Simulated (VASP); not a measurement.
# Co (Fm-3m) in VASP: single point with PBE

Aim: the single point of Co with PBE.

Program: VASP 6.6.1. These are calculated values, not measurements. Logs are shortened: lines on timing, memory, paths and dates and some standing lists are left out, and cuts for length are marked.

## (1) The cell of the first run

The structure is cubic, space group Fm-3m (No. 225). The conventional cell has a = 3.628 Å, b = 3.628 Å, c = 3.628 Å, α = 90.00°, β = 90.00°, γ = 90.00°. Within 3.4 Å of Co (site symmetry m-3m) lie 12 Co at 2.57 Å.

This isn't the form of Co at room conditions, which is hcp.

## (2) Single point, PBE

Contents of INCAR:

```
SYSTEM = Co
ALGO     = Normal         ! electronic algorithm
EDIFF    = 1E-6           ! SCF threshold, eV
ENCUT    = 520            ! plane-wave cutoff, eV
GGA      = PE             ! functional
ISIF     = 2              ! what is computed and relaxed
ISMEAR   = -1             ! smearing method
LASPH    = .TRUE.         ! aspherical terms in the spheres
LCHARG   = .TRUE.         ! write CHGCAR
LELF     = .TRUE.         ! ELF
LREAL    = .FALSE.        ! projectors in reciprocal space
LVHAR    = .TRUE.       
LWAVE    = .FALSE.        ! write WAVECAR
NBANDS   = 16             ! bands
NELM     = 60             ! most SCF steps
PREC     = Accurate       ! precision mode
SIGMA    = 0.1            ! smearing width, eV
```

Contents of KPOINTS:

```
k-points
0
G
  8 8 8
  0 0 0
```

Contents of POSCAR:

```
Co
1.0
    1.8140270000      1.8140270000      3.6280540000
    3.6280540000      1.8140270000      1.8140270000
    1.8140270000      3.6280540000      1.8140270000
Co
2
Direct
    0.0000000000      0.0000000000      0.0000000000
    0.5000000000      0.5000000000      0.5000000000
```

Potentials or basis: VASP PAW PBE potentials, release 64 (Co).

Started as:

```
$ cat potpaw_PBE.64/Co/POTCAR > POTCAR
$ mpirun -np 1 vasp_std > vasp.out
```

OUTCAR:

```text
SYSTEM = Co
   EDIFF = 1E-6
   ENCUT = 520
   GGA = PE
   ISIF = 2
   ISMEAR = -1
   LASPH = .TRUE.
   LREAL = .FALSE.
   NELM = 60
   PREC = Accurate

 ion  position               nearest neighbor table
   1  0.000  0.000  0.000-   2 2.57   2 2.57   2 2.57   2 2.57   2 2.57   2 2.57
   2  0.500  0.500  0.500-   1 2.57   1 2.57   1 2.57   1 2.57   1 2.57   1 2.57

  LATTYP: Found a trigonal (rhomboedric) cell.
 ALAT       =     4.4434405296
 COS(alpha) =     0.8333333333

  Lattice vectors:

 A1 = (   1.8140270000,   1.8140270000,   3.6280540000)
 A2 = (   3.6280540000,   1.8140270000,   1.8140270000)
 A3 = (   1.8140270000,   3.6280540000,   1.8140270000)

Analysis of symmetry for initial positions (statically):
=====================================================================
 Subroutine PRICEL returns following result:

  LATTYP: Found a face centered cubic cell.
 ALAT       =     3.6280540000

  Lattice vectors:

 A1 = (  -1.8140270000,   1.8140270000,   0.0000000000)
 A2 = (   0.0000000000,   1.8140270000,  -1.8140270000)
 A3 = (  -1.8140270000,   0.0000000000,  -1.8140270000)

   2 primitive cells build up your supercell.

 Routine SETGRP: Setting up the symmetry group for a
 trigonal (rhombohedral) supercell.

 Subroutine GETGRP returns: Found 12 space group operations
 (whereof 12 operations were pure point group operations)
 out of a pool of 12 trial point group operations.

The static configuration has the point symmetry D_3d.

Analysis of symmetry for dynamics (positions and initial velocities):
=====================================================================
 Subroutine PRICEL returns following result:

  LATTYP: Found a face centered cubic cell.
 ALAT       =     3.6280540000

  Lattice vectors:

 A1 = (  -1.8140270000,   1.8140270000,   0.0000000000)
 A2 = (   0.0000000000,   1.8140270000,  -1.8140270000)
 A3 = (  -1.8140270000,   0.0000000000,  -1.8140270000)

   2 primitive cells build up your supercell.

 Routine SETGRP: Setting up the symmetry group for a
 trigonal (rhombohedral) supercell.

 Subroutine GETGRP returns: Found 12 space group operations
 (whereof 12 operations were pure point group operations)
 out of a pool of 12 trial point group operations.

The dynamic configuration has the point symmetry D_3d.

 Subroutine INISYM returns: Found 12 space group operations
 (whereof 12 operations are pure point group operations),
 and found     2 'primitive' translations

----------------------------------------------------------------------------------------

                                     Primitive cell

  volume of cell :      11.9388

  direct lattice vectors                    reciprocal lattice vectors
    -1.814027000  1.814027000  0.000000000    -0.275629856  0.275629856  0.275629856
     0.000000000  1.814027000 -1.814027000     0.275629856  0.275629856 -0.275629856
    -1.814027000  0.000000000 -1.814027000    -0.275629856 -0.275629856 -0.275629856

  length of vectors
     2.565421586  2.565421586  2.565421586     0.477404914  0.477404914  0.477404914

  position of ions in fractional coordinates (direct lattice)
     0.000000000  0.000000000  0.000000000

  ion indices of the primitive-cell ions
   primitive index   ion index
                 1           1

----------------------------------------------------------------------------------------

 KPOINTS: k-points

Automatic generation of k-mesh.
 Grid dimensions read from file:
 generate k-points for:    8    8    8

 Generating k-lattice:

  Cartesian coordinates                     Fractional coordinates (reciprocal lattice)
    -0.017226866 -0.017226866  0.051680598     0.125000000  0.000000000  0.000000000
     0.051680598 -0.017226866 -0.017226866    -0.000000000  0.125000000 -0.000000000
    -0.017226866  0.051680598 -0.017226866    -0.000000000 -0.000000000  0.125000000

  Length of vectors
     0.057135051  0.057135051  0.057135051

  Shift w.r.t. Gamma in fractional coordinates (k-lattice)
     0.000000000  0.000000000  0.000000000

 Subroutine IBZKPT returns following result:
 ===========================================

 Found     65 irreducible k-points:

 Following reciprocal coordinates:
            Coordinates               Weight
  0.000000  0.000000  0.000000      1.000000
  0.125000  0.000000  0.000000      6.000000
  0.250000  0.000000  0.000000      6.000000
  0.375000  0.000000  0.000000      6.000000
  0.500000  0.000000  0.000000      3.000000
  0.125000  0.125000  0.000000      6.000000
[... 16 lines left out ...]
  0.250000  0.125000  0.125000      6.000000
  0.375000  0.125000  0.125000      6.000000
 [... further k-points ...]
   k-points           NKPTS =     65   k-points in BZ     NKDIM =     65   number of bands    NBANDS=     16
   number of dos      NEDOS =    301   number of ions     NIONS =      2
   total plane-waves  NPLWV =  46656
   dimension x,y,z NGX =    36 NGY =   36 NGZ =   36
   dimension x,y,z NGXF=    72 NGYF=   72 NGZF=   72
   ions per type =               2
   NGX,Y,Z   is equivalent  to a cutoff of  13.47, 13.47, 13.47 a.u.
   NGXF,Y,Z  is equivalent  to a cutoff of  26.94, 26.94, 26.94 a.u.
 SYSTEM =  Co
   PREC   = accura    normal or accurate (medium, high low for compatibility)
   ISTART =      0    job   : 0-new  1-cont  2-samecut
   ICHARG =      2    charge: 1-file 2-atom 10-const
   ISPIN  =      1    spin polarized calculation?
   LNONCOLLINEAR =      F non collinear calculations
   LSORBIT =      F    spin-orbit coupling
   LASPH  =      T    aspherical Exc in radial PAW
   ENCUT  =  520.0 eV  38.22 Ry    6.18 a.u.   8.26  8.26  8.26*2*pi/ulx,y,z
   NELM   =     60;   NELMIN=  2; NELMDL= -5     # of ELM steps
   EDIFF  = 0.1E-05   stopping-criterion for ELM
   LREAL  =      F    real-space projection
   EDIFFG = 0.1E-04   stopping-criterion for IOM
   NSW    =      0    number of steps for IOM
   IBRION =     -1    ionic relax: 0-MD 1-quasi-New 2-CG
   NFREE  =      0    steps in history (QN), initial steepest desc. (CG)
   ISIF   =      2    stress and relaxation
   ISYM   =      2    0-nonsym 1-usesym 2-fastsym
   POTIM  = 0.5000    time-step for ionic-motion
   TEBEG  =    0.0;   TEEND  =   0.0 temperature during run
   PSTRESS=    0.0 pullay stress
   NELECT =      18.0000    total number of electrons
   NUPDOWN=      -1.0000    fix difference up-down
   EMIN   =  10.00;   EMAX   =-10.00  energy-range for DOS
   EFERMI =   0.00;   METHOD = LEGACY
   ISMEAR =    -1;   SIGMA  =   0.10  broadening in eV -4-tet -1-fermi 0-gaus
   EFERMI_NEDOS =   21; number of points for ismear=-14 and -15
   IALGO  =     38    algorithm
   IMIX   =      4    mixing-type and parameters
     AMIX     =   0.40;   BMIX     =  1.00
     AMIX_MAG =   1.60;   BMIX_MAG =  1.00
  volume/ion in A,a.u.               =      11.94        80.57
  Fermi-wavevector in a.u.,A,eV,Ry     =   1.489939  2.815577 30.203835  2.219919
  Thomas-Fermi vector in A             =   2.602784
   LORBIT       =      0    0 simple, 1 ext, 2 COOP (PROOUT), +10 PAW based schemes
   GGA     = PE    functional components
   LHFCALC =     F    Hartree Fock is set to
   AEXX    =    0.0000 exact exchange contribution
   IVDW    =     0    specifies the selected vdW correction
   LEPSILON=     F    determine dielectric tensor
   LRPA    =     F    only Hartree local field effects (RPA)
 non-spin polarized calculation
  energy-cutoff  :      520.00
  volume of cell :       23.88
 maximum number of plane-waves:       663
 NGX is ok and might be reduce to    36
   NGX = 17   NGY = 17   NGZ = 17

 number of electron      18.0000000 magnetization

 Free energy of the ion-electron system (eV)
  ---------------------------------------------------
  ext. energy  EPLUGINS =         0.00000000
  ---------------------------------------------------
  free energy    TOTEN  =       -13.44216901 eV

  energy without entropy =      -13.24435484  energy(sigma->0) =      -13.34326192

 E-fermi :   8.7550     XC(G=0): -12.8658

 val. band max:        8.7506643458   @ k =   0.2500   0.1250   0.1250
 cond. band min:       8.7557217919   @ k =   0.5000   0.5000   0.3750
 fundamental gap:      0.0050574460
 Fermi energy:         8.7550371700

 k-point     1 :       0.0000    0.0000    0.0000
  band No.  band energies     occupation
      1       0.5908      2.00000
      2       4.7081      2.00000
      3       7.1589      2.00000
      4       7.1589      2.00000
      5       7.2075      2.00000
      6       7.2075      2.00000
[... 8 lines left out ...]
     15      31.0895      0.00000
     16      32.3956      0.00000

 k-point     2 :       0.1250    0.0000    0.0000
  band No.  band energies     occupation
      1       1.1157      2.00000
      2       5.0342      2.00000
      3       6.8850      2.00000
      4       7.0326      2.00000
      5       7.3444      2.00000
      6       7.3454      2.00000
[... 8 lines left out ...]
     15      29.5953      0.00000
     16      30.2917      0.00000

 k-point     3 :       0.2500    0.0000    0.0000
  band No.  band energies     occupation
      1       2.5727      2.00000
      2       5.7294      2.00000
      3       6.2910      2.00000
      4       6.6346      2.00000
      5       6.9482      2.00000
      6       7.4731      1.99999
[... 8 lines left out ...]
     15      25.1451      0.00000
     16      27.9600      0.00000

 k-point     4 :       0.3750    0.0000    0.0000
  band No.  band energies     occupation
      1       4.4079      2.00000
      2       5.8009      2.00000
      3       6.0021      2.00000
      4       6.2857      2.00000
      5       7.0845      2.00000
      6       7.1644      2.00000
[... 8 lines left out ...]
     15      20.8273      0.00000
     16      26.5031      0.00000
[... 324 lines left out ...]
 k-point    22 :       0.1250    0.1250    0.1250
  band No.  band energies     occupation
      1       0.7355      2.00000
      2       4.6286      2.00000
      3       7.1697      2.00000
      4       7.1829      2.00000
      5       7.1829      2.00000
      6       7.2415      2.00000
[... 8 lines left out ...]
     15      30.6959      0.00000
     16      32.4371      0.00000

 k-point    23 :       0.2500    0.1250    0.1250
  band No.  band energies     occupation
      1       1.3492      2.00000
      2       4.9138      2.00000
      3       6.9222      2.00000
      4       6.9622      2.00000
      5       7.3008      2.00000
      6       7.3974      2.00000
[... 8 lines left out ...]
     15      30.0566      0.00000
     16      31.0401      0.00000

 k-point    24 :       0.3750    0.1250    0.1250
  band No.  band energies     occupation
      1       2.8539      2.00000
      2       5.6379      2.00000
      3       6.4501      2.00000
      4       6.5034      2.00000
      5       6.6913      2.00000
      6       7.5669      1.99999
[... 8 lines left out ...]
     15      26.5176      0.00000
     16      28.3999      0.00000

 [... further k-points ...]

------------------------ aborting loop because EDIFF is reached ----------------------------------------

  FORCE on cell =-STRESS in cart. coord.  units (eV):
  Direction    XX          YY          ZZ          XY          YZ          ZX
  --------------------------------------------------------------------------------------
  -------------------------------------------------------------------------------------
  Total       -3.7832618     -3.7832618     -3.7832618     -0.0075626     -0.0075626     -0.0075626
  in kB     -253.8550114   -253.8550114   -253.8550114     -0.5074499     -0.5074499     -0.5074499
  external PRESSURE =    -253.8550114 kB  Pullay stress =       0.0000000 kB

 VOLUME and BASIS-vectors are now :
 -----------------------------------------------------------------------------
  energy-cutoff  :      520.00
  volume of cell :       23.88
      direct lattice vectors                 reciprocal lattice vectors
     1.814027000  1.814027000  3.628054000    -0.137814928 -0.137814928  0.413444783
     3.628054000  1.814027000  1.814027000     0.413444783 -0.137814928 -0.137814928
     1.814027000  3.628054000  1.814027000    -0.137814928  0.413444783 -0.137814928

 POSITION                                       TOTAL-FORCE (eV/Angst)
 -----------------------------------------------------------------------------------
      0.00000      0.00000      0.00000        -0.000000      0.000000      0.000000
      3.62805      3.62805      3.62805         0.000000     -0.000000     -0.000000
 -----------------------------------------------------------------------------------
    total drift:                                0.000000      0.000000      0.000000

  FREE ENERGIE OF THE ION-ELECTRON SYSTEM (eV)
  ---------------------------------------------------
  free  energy   TOTEN  =       -13.4421690063 eV

  energy  without entropy=      -13.2443548421  energy(sigma->0) =      -13.34326192
```

Wall time 63 s (1 thread of Intel Xeon 8259CL, shared host); peak memory 0.21 GiB.

Results:

```yaml
Free_energy: -13.4422 eV
Pressure: -25.4 GPa
Band_gap_on_the_k_mesh: zero (bands 9 and 10 overlap by 0.97 eV)
```

Levels at points of the mesh, in eV from the Fermi level:
```
           k point  band 5  band 6  band 7  band 8  band 9  band 10  band 11  band 12  band 13  band 14
(0.00, 0.00, 0.00)   -1.55   -1.55   -1.54   -0.46   -0.46     0.05     0.27     0.27     6.06    20.98
(0.50, 0.00, 0.00)   -1.58   -1.58   -0.73   -0.73    0.32     0.32     2.75     2.75     8.52     8.52
(0.50, 0.50, 0.00)   -1.59    0.05    0.25    0.27    0.27     0.45     0.45     2.64     6.06     9.33
(0.50, 0.50, 0.50)   -1.35   -1.35   -1.35   -1.35   -0.37    -0.37    -0.37    -0.37    14.09    14.09
```

Caveat: the cell stands under tension; the run has no spin polarisation. Spin polarisation is off, so any magnetic state and its effect on volume and gap are missing.
